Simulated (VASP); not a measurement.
A run of VASP 6.6.1 is set up as follows.

File INCAR:

```
PREC = Accurate ; ENCUT = 600
EDIFF = 1E-6 ; ISMEAR = 0
SIGMA = 0.02 ; LREAL = F
LASPH = T ; NELM = 100
ALGO = Normal ; ISIF = 4
LWAVE = F ; LCHARG = F
GGA = PE ; IBRION = 2
NSW = 50 ; EDIFFG = -0.01
KPAR = 4
```

File KPOINTS:

```
Automatic mesh
0
Gamma
  12 12 2
```

File POSCAR:

```
InSe
1.0
    4.0280246316      0.0000000000      0.0000000000
   -2.0140123158      3.4883716581      0.0000000000
    0.0000000000      0.0000000000     17.5219381144
In Se
4 4
Direct
    0.3333333333      0.6666666667      0.1703925980
    0.6666666667      0.3333333333      0.6703925980
    0.3333333333      0.6666666667      0.3296074020
    0.6666666667      0.3333333333      0.8296074020
    0.3333333333      0.6666666667      0.5982063134
    0.6666666667      0.3333333333      0.0982063134
    0.3333333333      0.6666666667      0.9017936866
    0.6666666667      0.3333333333      0.4017936866
```

Potentials or basis: VASP PAW PBE potentials, release 64 (In_d, Se).

Run with:

```sh
$ cat potpaw_PBE.64/In_d/POTCAR potpaw_PBE.64/Se/POTCAR > POTCAR
$ mpirun -np 4 vasp_std > vasp.out
```

Problem. What does it give for the band gap on the k mesh?

Solution. 0.42 eV.

The path:
| step | energy change (eV) | largest force (eV/Å) | pressure (GPa) | volume (Å³) |
| --- | --- | --- | --- | --- |
| 1 | 0.0000 | 0.2502 | 1.96 | 246.21 |
| 2 | -0.0099 | 0.1348 | 1.66 | 246.21 |
| 3 | -0.0109 | 0.1600 | 1.53 | 246.21 |
| 4 | -0.0167 | 0.1156 | 1.37 | 246.21 |
| 5 | -0.0198 | 0.0571 | 1.14 | 246.21 |
| 6 | -0.0241 | 0.0296 | 1.09 | 246.21 |
| 7 | -0.0278 | 0.0156 | 1.01 | 246.21 |
| 8 | -0.0271 | 0.0746 | 0.85 | 246.21 |
| 9 | -0.0288 | 0.0367 | 0.93 | 246.21 |
| 10 | -0.0288 | 0.0448 | 0.83 | 246.21 |
| 11 | -0.0290 | 0.0101 | 0.89 | 246.21 |
| 12 | -0.0290 | 0.0091 | 0.88 | 246.21 |

Caveat: spin-orbit coupling is left out, which moves the levels of the heavy elements; this functional lacks dispersion, which binds layers or chains, so the pressure and a relaxed spacing across them are unreliable. A k mesh can miss the band edges.

The PBE cell relaxation behind this (8 atoms in its input) took 28 min on 4 MPI ranks of virtual AMD Turin. The host was shared, so the time is rough.
